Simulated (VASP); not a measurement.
## MgS: single point with PBEsol

Crystal: MgS.

```
Mg S
1.0
     4.03462    0.00000    0.00000
    -2.01731    3.49409    0.00000
     0.00000    0.00000    6.43229
Mg S
2 2
Direct
  0.66667 0.33333 0.49576
  0.33333 0.66667 0.00042
  0.33333 0.66667 0.37924
  0.66667 0.33333 0.87924
```

```yaml
Program: VASP 6.6.1
Task: single point
Functional: PBEsol
Potentials_or_basis: VASP PAW PBE potentials, release 64 (Mg, S)
Cutoff: 600 eV
k_mesh: 6 × 6 × 4
Occupations: gaussian, width 0.01 eV
Spin: no spin polarisation
```

```
Pressure               : -0.4 GPa
Largest force          : 0.159 eV/Å
Band gap on the k mesh : 3.29 eV
```

Forces in eV/Å, atoms in the order of the input:
```
Mg   0.000  0.000  0.094
Mg   0.000  0.000 -0.159
S    0.000  0.000  0.060
S    0.000  0.000  0.005
```

Stress tensor (GPa, compression positive):
```
-0.47  0.00  0.00
 0.00 -0.47  0.00
 0.00  0.00 -0.20
```

Levels at points of the mesh, in eV from the valence-band top:
| k point | band 5 | band 6 | band 7 | band 8 | band 9 | band 10 | band 11 | band 12 |
| --- | --- | --- | --- | --- | --- | --- | --- | --- |
| (0.00, 0.00, 0.00) | -0.56 | -0.12 | -0.12 | 0.00 | 3.29 | 4.58 | 7.41 | 7.41 |
| (0.50, 0.00, 0.00) | -1.91 | -1.24 | -0.95 | -0.45 | 4.60 | 5.07 | 5.70 | 7.39 |
| (0.00, 0.00, 0.50) | -0.41 | -0.41 | -0.29 | -0.29 | 4.76 | 4.83 | 7.48 | 7.51 |
| (0.50, 0.00, 0.50) | -0.94 | -0.83 | -0.83 | -0.79 | 4.50 | 4.51 | 6.21 | 6.22 |

It took 30 s on 1 thread of Intel Xeon 8481C, on a shared host, peak memory 0.23 GiB.

Caveat: the PAW data sets were made with another functional, which shifts forces and pressure a little.
